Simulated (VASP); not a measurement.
Write the native input for VASP 6.6.1 that does the following.

```yaml
Task: single point
Functional: PBE
Dispersion: D3(BJ)
Potentials_or_basis: VASP PAW PBE potentials, release 64 (C, Si)
Cutoff: 520 eV
k_mesh: 6 × 8 × 1
Occupations: gaussian, width 0.05 eV
Spin: collinear spin
Starting_moments: "[0.0, 0.0, 0.0, 0.0, 0.0, 0.0, 0.0, 0.0, 0.0, 0.0, 0.0, 0.0, 2.0] μB"
Dipole_correction: yes
Further_INCAR_settings: ALGO = Fast; EDIFF = 1e-06; NBANDS = 42
```

The structure of SiC12 lies in POSCAR:

```
SiC12
1.0
    4.9311586499      0.0000000000      0.0000000000
   -1.2327896625      3.3947778379      0.0000000000
    0.0000000000      0.0000000000     22.3359273566
C Si
12 1
Direct
    0.2500000000      0.0000000000      0.1790836770
    0.7500000000      0.0000000000      0.1790836770
    0.0000000000      0.0000000000      0.2109204464
    0.5000000000      0.0000000000      0.2109204464
    0.0000000000      0.0000000000      0.2746309355
    0.5000000000      0.0000000000      0.2746309355
    0.2500000000      0.0000000000      0.3057016522
    0.7500000000      0.0000000000      0.3057016522
    0.2500000000      0.0000000000      0.3723849422
    0.7500000000      0.0000000000      0.3723849422
    0.0000000000      0.0000000000      0.4000696821
    0.5000000000      0.0000000000      0.4000696821
    0.1666666667      0.1250000000      0.5254282560
```

The input as run:

INCAR

```
PREC = Accurate
ENCUT = 520
EDIFF = 1E-6
ISMEAR = 0
SIGMA = 0.05
LREAL = F
LASPH = T
NELM = 150
ALGO = Fast
ISIF = 2
LWAVE = F
LCHARG = T
ISPIN = 2
MAGMOM = 0 0 0 0 0 0 0 0 0 0 0 0 2
LORBIT = 11
LDIPOL = T
IDIPOL = 3
DIPOL = 0.5 0.5 0.309
GGA = PE
IVDW = 12
LVHAR = T
LVACPOTAV = T
NBANDS = 42
KPAR = 4
```

KPOINTS

```
regular mesh
0
Gamma
  6 8 1
```

Potentials or basis: VASP PAW PBE potentials, release 64 (C, Si).

Launch:

```bash
$ cat potpaw_PBE.64/C/POTCAR potpaw_PBE.64/Si/POTCAR > POTCAR
$ mpirun -np 4 vasp_std > vasp.out
```

It gave:

```json
{"Largest force": "3.661 eV/Å", "Net moment": "-0.21 μB per cell", "Site moments": "C -0.01, -0.00, +0.00, -0.15 (each value once); Si +0.04 μB", "Valence electrons inside the program's atomic spheres": "C 2.43, 2.64, 2.65, 2.62, 2.61, 2.66, 2.50, 2.51 (each value once); Si 1.43", "Dispersion energy per atom": "-0.130 eV"}
```

Wall time 20 min on 4 MPI ranks on Oxide Virtual Turin-like Processor (shared host), peak memory 0.98 GiB a rank.
